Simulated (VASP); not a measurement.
## Fe: single point with r2SCAN

The system is Fe.

```
CELL_PARAMETERS angstrom
-1.36691 1.36691 1.36691
1.36691 -1.36691 1.36691
1.36691 1.36691 -1.36691
ATOMIC_POSITIONS crystal
Fe 0.00000 0.00000 0.00000
```

- Program: VASP 6.6.1
- Task: single point
- Functional: r2SCAN
- Potentials or basis: VASP PAW PBE potentials, release 64 (Fe)
- Cutoff: 660 eV
- k mesh: 14 × 14 × 14
- Occupations: fermi-dirac, width 0.05 eV
- Spin: no spin polarisation

- Pressure: -1.4 GPa
- Band gap on the k mesh: zero (bands 4 and 5 overlap by 1.98 eV)

Levels at points of the mesh, in eV from the Fermi level:
| k point | band 1 | band 2 | band 3 | band 4 | band 5 | band 6 | band 7 | band 8 |
| --- | --- | --- | --- | --- | --- | --- | --- | --- |
| (0.00, 0.00, 0.00) | -9.58 | -2.01 | -2.01 | -2.01 | 0.00 | 0.00 | 27.13 | 27.13 |
| (0.50, 0.00, 0.00) | -5.34 | -3.42 | -0.06 | 0.27 | 0.35 | 1.33 | 9.11 | 20.13 |
| (0.50, 0.50, 0.50) | -5.03 | -5.03 | 0.99 | 0.99 | 0.99 | 11.27 | 11.27 | 11.27 |

It took 26 s on 1 thread of Intel Xeon 8481C, on a shared host, peak memory 0.14 GiB.

Caveat: the PAW data sets were made with another functional, which shifts forces and pressure a little; the run has no spin polarisation. Spin polarisation is off, so any magnetic state and its effect on volume and gap are missing.
